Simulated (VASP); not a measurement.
# CaCdF4 (R-3m) in VASP: further runs

CaCdF4 is run at these levels: PBEsol, PBE, r2SCAN; tasks: single point.

Program: VASP 6.6.1. These are calculated values, not measurements. Logs are shortened: lines on timing, memory, paths and dates and some standing lists are left out, and cuts for length are marked.

### Step 1. The cell of the first run

The structure is trigonal, space group R-3m (No. 166). Conventional cell: a = 3.815 Å, b = 3.815 Å, c = 18.776 Å, α = 90.00°, β = 90.00°, γ = 120.00°. Within 3.1 Å of Ca (site symmetry -3m) lie 8 F at 2.34 to 2.35 Å. F (site symmetry 3m) has 3 Cd at 2.34 Å and 1 Ca at 2.35 Å and 6 F at 2.70 Å within 3.1 Å. F (site symmetry 3m) has 3 Ca at 2.34 Å and 1 Cd at 2.34 Å and 6 F at 2.70 to 2.71 Å within 3.1 Å. Within 3.1 Å of Cd (site symmetry -3m) lie 8 F at 2.34 Å.

### Step 2. Single point, PBEsol

INCAR reads:

```
ALGO = Normal ; EDIFF = 1E-6
ENCUT = 520 ; GGA = PS
ISIF = 2 ; ISMEAR = -1
LASPH = T ; LCHARG = F
LREAL = F ; LWAVE = F
NBANDS = 34 ; NELM = 60
PREC = Accurate ; SIGMA = 0.02
```

KPOINTS reads:

```
k-points
0
Gamma
  8 8 8
```

POSCAR reads:

```
CaCdF4
1.0
    1.9077048283      1.1014138944      6.2585687748
   -1.9077048283      1.1014138944      6.2585687748
    0.0000000000     -2.2028277941      6.2585687738
Ca F Cd
1 4 1
Direct
    0.0000000000      0.0000000000      0.0000000000
    0.1251315940      0.1251315940      0.1251315940
    0.3753276816      0.3753276816      0.3753276816
    0.6246723184      0.6246723184      0.6246723184
    0.8748684060      0.8748684060      0.8748684060
    0.5000000000      0.5000000000      0.5000000000
```

Potentials or basis: VASP PAW PBE potentials, release 64 (Ca_sv, F, Cd).

The run is started by

```bash
$ cat potpaw_PBE.64/Ca_sv/POTCAR potpaw_PBE.64/F/POTCAR potpaw_PBE.64/Cd/POTCAR > POTCAR
$ mpirun -np 1 vasp_std > vasp.out
```

OUTCAR:

```text
EDIFF = 1E-6
   ENCUT = 520
   GGA = PS
   ISIF = 2
   ISMEAR = -1
   LASPH = T
   LREAL = F
   NELM = 60
   PREC = Accurate

 ion  position               nearest neighbor table
   1  0.000  0.000  0.000-   4 2.34   4 2.34   3 2.34   3 2.34   4 2.34   3 2.34   5 2.35   2 2.35

   2  0.125  0.125  0.125-   6 2.34   6 2.34   6 2.34   1 2.35
   3  0.375  0.375  0.375-   1 2.34   1 2.34   1 2.34   6 2.34
   4  0.625  0.625  0.625-   1 2.34   1 2.34   1 2.34   6 2.34
   5  0.875  0.875  0.875-   6 2.34   6 2.34   6 2.34   1 2.35
   6  0.500  0.500  0.500-   2 2.34   2 2.34   5 2.34   5 2.34   2 2.34   5 2.34   4 2.34   3 2.34

  LATTYP: Found a trigonal (rhomboedric) cell.
 ALAT       =     6.6349177378
 COS(alpha) =     0.8346587304

  Lattice vectors:

 A1 = (   1.9077048283,   1.1014138944,   6.2585687748)
 A2 = (  -1.9077048283,   1.1014138944,   6.2585687748)
 A3 = (   0.0000000000,  -2.2028277941,   6.2585687738)

Analysis of symmetry for initial positions (statically):
=====================================================================
 Subroutine PRICEL returns:
 Original cell was already a primitive cell.

 Routine SETGRP: Setting up the symmetry group for a
 trigonal (rhombohedral) supercell.

 Subroutine GETGRP returns: Found 12 space group operations
 (whereof 12 operations were pure point group operations)
 out of a pool of 12 trial point group operations.

The static configuration has the point symmetry D_3d.

Analysis of symmetry for dynamics (positions and initial velocities):
=====================================================================
 Subroutine PRICEL returns:
 Original cell was already a primitive cell.

 Routine SETGRP: Setting up the symmetry group for a
 trigonal (rhombohedral) supercell.

 Subroutine GETGRP returns: Found 12 space group operations
 (whereof 12 operations were pure point group operations)
 out of a pool of 12 trial point group operations.

The dynamic configuration has the point symmetry D_3d.

 Subroutine INISYM returns: Found 12 space group operations
 (whereof 12 operations are pure point group operations),
 and found     1 'primitive' translations

----------------------------------------------------------------------------------------

                                     Primitive cell

  volume of cell :      78.9020

  direct lattice vectors                    reciprocal lattice vectors
     1.907704828  1.101413894  6.258568775     0.262095054  0.151320650  0.053260313
    -1.907704828  1.101413894  6.258568775    -0.262095054  0.151320650  0.053260313
     0.000000000 -2.202827794  6.258568774     0.000000000 -0.302641300  0.053260313

  length of vectors
     6.634917738  6.634917738  6.634917738     0.307292072  0.307292072  0.307292072

  position of ions in fractional coordinates (direct lattice)
     0.000000000  0.000000000  0.000000000
     0.125131594  0.125131594  0.125131594
     0.375327682  0.375327682  0.375327682
     0.624672318  0.624672318  0.624672318
     0.874868406  0.874868406  0.874868406
     0.500000000  0.500000000  0.500000000

  ion indices of the primitive-cell ions
   primitive index   ion index
                 1           1
                 2           2
                 3           3
                 4           4
                 5           5
                 6           6

----------------------------------------------------------------------------------------

 KPOINTS: k-points

Automatic generation of k-mesh.
 Grid dimensions read from file:
 generate k-points for:    8    8    8

 Generating k-lattice:

  Cartesian coordinates                     Fractional coordinates (reciprocal lattice)
     0.032761882  0.018915081  0.006657539     0.125000000 -0.000000000  0.000000000
    -0.032761882  0.018915081  0.006657539    -0.000000000  0.125000000  0.000000000
     0.000000000 -0.037830162  0.006657539     0.000000000  0.000000000  0.125000000

  Length of vectors
     0.038411509  0.038411509  0.038411509

  Shift w.r.t. Gamma in fractional coordinates (k-lattice)
     0.000000000  0.000000000  0.000000000

 Subroutine IBZKPT returns following result:
 ===========================================

 Found     65 irreducible k-points:

 Following reciprocal coordinates:
            Coordinates               Weight
  0.000000  0.000000  0.000000      1.000000
  0.125000  0.000000  0.000000      6.000000
  0.250000  0.000000  0.000000      6.000000
  0.375000  0.000000 -0.000000      6.000000
  0.500000  0.000000  0.000000      3.000000
  0.125000  0.125000  0.000000      6.000000
[... 16 lines left out ...]
  0.250000  0.125000  0.125000      6.000000
  0.375000  0.125000  0.125000      6.000000
 [... further k-points ...]
   k-points           NKPTS =     65   k-points in BZ     NKDIM =     65   number of bands    NBANDS=     34
   number of dos      NEDOS =    301   number of ions     NIONS =      6
   total plane-waves  NPLWV = 125000
   dimension x,y,z NGX =    50 NGY =   50 NGZ =   50
   dimension x,y,z NGXF=   100 NGYF=  100 NGZF=  100
   ions per type =               1   4   1
   NGX,Y,Z   is equivalent  to a cutoff of  12.53, 12.53, 12.53 a.u.
   NGXF,Y,Z  is equivalent  to a cutoff of  25.06, 25.06, 25.06 a.u.
 SYSTEM =  unknown system
   PREC   = accura    normal or accurate (medium, high low for compatibility)
   ISTART =      0    job   : 0-new  1-cont  2-samecut
   ICHARG =      2    charge: 1-file 2-atom 10-const
   ISPIN  =      1    spin polarized calculation?
   LNONCOLLINEAR =      F non collinear calculations
   LSORBIT =      F    spin-orbit coupling
   LASPH  =      T    aspherical Exc in radial PAW
   ENCUT  =  520.0 eV  38.22 Ry    6.18 a.u.  12.34 12.34 12.34*2*pi/ulx,y,z
   NELM   =     60;   NELMIN=  2; NELMDL= -5     # of ELM steps
   EDIFF  = 0.1E-05   stopping-criterion for ELM
   LREAL  =      F    real-space projection
   EDIFFG = 0.1E-04   stopping-criterion for IOM
   NSW    =      0    number of steps for IOM
   IBRION =     -1    ionic relax: 0-MD 1-quasi-New 2-CG
   NFREE  =      0    steps in history (QN), initial steepest desc. (CG)
   ISIF   =      2    stress and relaxation
   ISYM   =      2    0-nonsym 1-usesym 2-fastsym
   POTIM  = 0.5000    time-step for ionic-motion
   TEBEG  =    0.0;   TEEND  =   0.0 temperature during run
   PSTRESS=    0.0 pullay stress
   NELECT =      50.0000    total number of electrons
   NUPDOWN=      -1.0000    fix difference up-down
   EMIN   =  10.00;   EMAX   =-10.00  energy-range for DOS
   EFERMI =   0.00;   METHOD = LEGACY
   ISMEAR =    -1;   SIGMA  =   0.02  broadening in eV -4-tet -1-fermi 0-gaus
   EFERMI_NEDOS =   21; number of points for ismear=-14 and -15
   IALGO  =     38    algorithm
   IMIX   =      4    mixing-type and parameters
     AMIX     =   0.40;   BMIX     =  1.00
     AMIX_MAG =   1.60;   BMIX_MAG =  1.00
  volume/ion in A,a.u.               =      13.15        88.74
  Fermi-wavevector in a.u.,A,eV,Ry     =   1.406162  2.657262 26.902702  1.977293
  Thomas-Fermi vector in A             =   2.528551
   LORBIT       =      0    0 simple, 1 ext, 2 COOP (PROOUT), +10 PAW based schemes
   GGA     = PS    functional components
   LHFCALC =     F    Hartree Fock is set to
   AEXX    =    0.0000 exact exchange contribution
   IVDW    =     0    specifies the selected vdW correction
   LEPSILON=     F    determine dielectric tensor
   LRPA    =     F    only Hartree local field effects (RPA)
 non-spin polarized calculation
  energy-cutoff  :      520.00
  volume of cell :       78.90
 maximum number of plane-waves:      2139
 NGX is ok and might be reduce to    50
   NGX = 25   NGY = 25   NGZ = 25

 number of electron      49.9999995 magnetization

 Free energy of the ion-electron system (eV)
  ---------------------------------------------------
  ext. energy  EPLUGINS =         0.00000000
  ---------------------------------------------------
  free energy    TOTEN  =       -29.48618818 eV

  energy without entropy =      -29.48618818  energy(sigma->0) =      -29.48618818

 E-fermi :  -0.6032     XC(G=0): -10.3585

 val. band max:       -1.1834539436   @ k =   0.5000   0.5000   0.0000
 cond. band min:       3.1472004227   @ k =   0.0000   0.0000   0.0000
 fundamental gap:      4.3306543664
 Fermi energy:        -0.6032209353

 k-point     1 :       0.0000    0.0000    0.0000
  band No.  band energies     occupation
      1     -37.0503      2.00000
      2     -21.5084      2.00000
      3     -21.2625      2.00000
      4     -21.0116      2.00000
      5     -20.5123      2.00000
      6     -18.1193      2.00000
[... 26 lines left out ...]
     33      10.0281      0.00000
     34      12.1385      0.00000

 k-point     2 :       0.1250    0.0000    0.0000
  band No.  band energies     occupation
      1     -37.0461      2.00000
      2     -21.4960      2.00000
      3     -21.2473      2.00000
      4     -21.0530      2.00000
      5     -20.5500      2.00000
      6     -18.1287      2.00000
[... 26 lines left out ...]
     33       9.8910      0.00000
     34      11.9061      0.00000

 k-point     3 :       0.2500    0.0000    0.0000
  band No.  band energies     occupation
      1     -37.0362      2.00000
      2     -21.4847      2.00000
      3     -21.2054      2.00000
      4     -21.1168      2.00000
      5     -20.6556      2.00000
      6     -18.1510      2.00000
[... 26 lines left out ...]
     33      10.2464      0.00000
     34      11.7277      0.00000

 k-point     4 :       0.3750    0.0000   -0.0000
  band No.  band energies     occupation
      1     -37.0261      2.00000
      2     -21.5109      2.00000
      3     -21.1378      2.00000
      4     -21.1239      2.00000
      5     -20.7946      2.00000
      6     -18.1733      2.00000
[... 26 lines left out ...]
     33      10.6468      0.00000
     34      11.7076      0.00000

 k-point     5 :       0.5000    0.0000    0.0000
  band No.  band energies     occupation
      1     -37.0220      2.00000
      2     -21.5322      2.00000
      3     -21.1143      2.00000
      4     -21.0783      2.00000
      5     -20.8828      2.00000
      6     -18.1824      2.00000
[... 621 lines left out ...]
 k-point    22 :       0.1250    0.1250    0.1250
  band No.  band energies     occupation
      1     -37.0502      2.00000
      2     -21.5315      2.00000
      3     -21.2594      2.00000
      4     -20.9762      2.00000
      5     -20.5234      2.00000
      6     -18.1194      2.00000
[... 26 lines left out ...]
     33      10.1090      0.00000
     34      12.1654      0.00000

 k-point    23 :       0.2500    0.1250    0.1250
  band No.  band energies     occupation
      1     -37.0461      2.00000
      2     -21.5243      2.00000
      3     -21.2618      2.00000
      4     -20.9885      2.00000
      5     -20.5657      2.00000
      6     -18.1287      2.00000
[... 26 lines left out ...]
     33      10.2233      0.00000
     34      11.9459      0.00000

 k-point    24 :       0.3750    0.1250    0.1250
  band No.  band energies     occupation
      1     -37.0361      2.00000
      2     -21.4995      2.00000
      3     -21.2630      2.00000
      4     -21.0278      2.00000
      5     -20.6659      2.00000
      6     -18.1511      2.00000
[... 26 lines left out ...]
     33      10.4734      0.00000
     34      12.0178      0.00000

 [... further k-points ...]

------------------------ aborting loop because EDIFF is reached ----------------------------------------

  FORCE on cell =-STRESS in cart. coord.  units (eV):
  Direction    XX          YY          ZZ          XY          YZ          ZX
  --------------------------------------------------------------------------------------
  -------------------------------------------------------------------------------------
  Total        0.2475281      0.2475281      0.2577930      0.0000000      0.0000000      0.0000000
  in kB        5.0262851      5.0262851      5.2347231      0.0000000      0.0000000      0.0000000
  external PRESSURE =       5.0957644 kB  Pullay stress =       0.0000000 kB

 VOLUME and BASIS-vectors are now :
 -----------------------------------------------------------------------------
  energy-cutoff  :      520.00
  volume of cell :       78.90
      direct lattice vectors                 reciprocal lattice vectors
     1.907704828  1.101413894  6.258568775     0.262095054  0.151320650  0.053260313
    -1.907704828  1.101413894  6.258568775    -0.262095054  0.151320650  0.053260313
     0.000000000 -2.202827794  6.258568774     0.000000000 -0.302641300  0.053260313

 POSITION                                       TOTAL-FORCE (eV/Angst)
 -----------------------------------------------------------------------------------
      0.00000      0.00000      0.00000        -0.000000      0.000000     -0.000000
      0.00000     -0.00000      2.34943         0.000000      0.000000     -0.014301
      0.00000     -0.00000      7.04704         0.000000      0.000000     -0.015039
      0.00000     -0.00000     11.72866         0.000000     -0.000000      0.015039
      0.00000     -0.00000     16.42627         0.000000     -0.000000      0.014301
      0.00000     -0.00000      9.38785         0.000000      0.000000     -0.000000
 -----------------------------------------------------------------------------------
    total drift:                               -0.000000     -0.000000     -0.000000

  FREE ENERGIE OF THE ION-ELECTRON SYSTEM (eV)
  ---------------------------------------------------
  free  energy   TOTEN  =       -29.4861881832 eV

  energy  without entropy=      -29.4861881832  energy(sigma->0) =      -29.48618818
```

Run time: 4 min. Hardware: 1 thread of Intel Xeon 6975P-C (Granite Rapids), shared host; peak memory 0.45 GiB.

Results:

| Quantity | Value |
| --- | --- |
| Free energy | -29.4862 eV |
| Pressure | 0.5 GPa |
| Largest force | 0.015 eV/Å |
| Band gap on the k mesh | 4.33 eV (least direct gap 4.63 eV) |

Forces on the atoms (eV/Å):
```
Ca   0.000  0.000  0.000
F    0.000  0.000 -0.014
F    0.000  0.000 -0.015
F    0.000  0.000  0.015
F    0.000  0.000  0.014
Cd   0.000  0.000  0.000
```

Caveat: the PAW data sets were made with another functional, which shifts forces and pressure a little.

### Step 3. Single point, PBE

This run uses another cell than the first one, of 13.23 Å³/atom.

INCAR reads:

```
SYSTEM = CaCdF4
ALGO = Normal ; EDIFF = 1E-6
ENCUT = 520 ; GGA = PE
ISIF = 2 ; ISMEAR = -1
LASPH = .True. ; LCHARG = .False.
LREAL = .False. ; LWAVE = .False.
NBANDS = 34 ; NELM = 100
PREC = Accurate ; SIGMA = 0.02
```

KPOINTS reads:

```
k-points
0
Gamma
  8 8 8
  0 0 0
```

POSCAR reads:

```
CaCdF4
1.0
    1.9120006835      1.1038941075      6.2664292644
   -1.9120006835      1.1038941075      6.2664292644
    0.0000000000     -2.2077882204      6.2664292635
Ca F Cd
1 4 1
Direct
    0.0000000000      0.0000000000      0.0000000000
    0.1253584663      0.1253584663      0.1253584663
    0.3755219601      0.3755219601      0.3755219601
    0.6244780399      0.6244780399      0.6244780399
    0.8746415337      0.8746415337      0.8746415337
    0.5000000000      0.5000000000      0.5000000000
```

Potentials or basis: VASP PAW PBE potentials, release 64 (Ca_sv, F, Cd).

The run is started by

```bash
$ cat potpaw_PBE.64/Ca_sv/POTCAR potpaw_PBE.64/F/POTCAR potpaw_PBE.64/Cd/POTCAR > POTCAR
$ mpirun -np 1 vasp_std > vasp.out
```

Run time: 3.8 min. Hardware: 1 thread of Intel Xeon 6975P-C (Granite Rapids), shared host; peak memory 0.44 GiB.

It converged, with:

| Property | Result |
| --- | --- |
| Free energy | -28.1754 eV |
| Pressure | 4.9 GPa |
| Largest force | 0.091 eV/Å |
| Band gap on the k mesh | 4.46 eV (least direct gap 4.77 eV) |

Forces on the atoms (eV/Å):
```
Ca   0.000  0.000  0.000
F    0.000  0.000 -0.089
F    0.000  0.000 -0.091
F    0.000  0.000  0.091
F    0.000  0.000  0.089
Cd   0.000  0.000  0.000
```

Levels at points of the mesh, in eV from the valence-band top:
```
           k point  band 23  band 24  band 25  band 26  band 27  band 28
(0.00, 0.00, 0.00)    -0.59    -0.31    -0.31     4.46     9.16     9.16
(0.50, 0.00, 0.00)    -0.50    -0.17    -0.03     7.59     8.29     9.51
(0.50, 0.50, 0.00)    -0.26    -0.15     0.00     7.43     8.59     9.62
(0.50, 0.50, 0.50)    -0.77    -0.25    -0.25     5.21     7.84     9.14
```

Caveat: the cell stands under pressure.

(Part 1 of 2 ends here.)
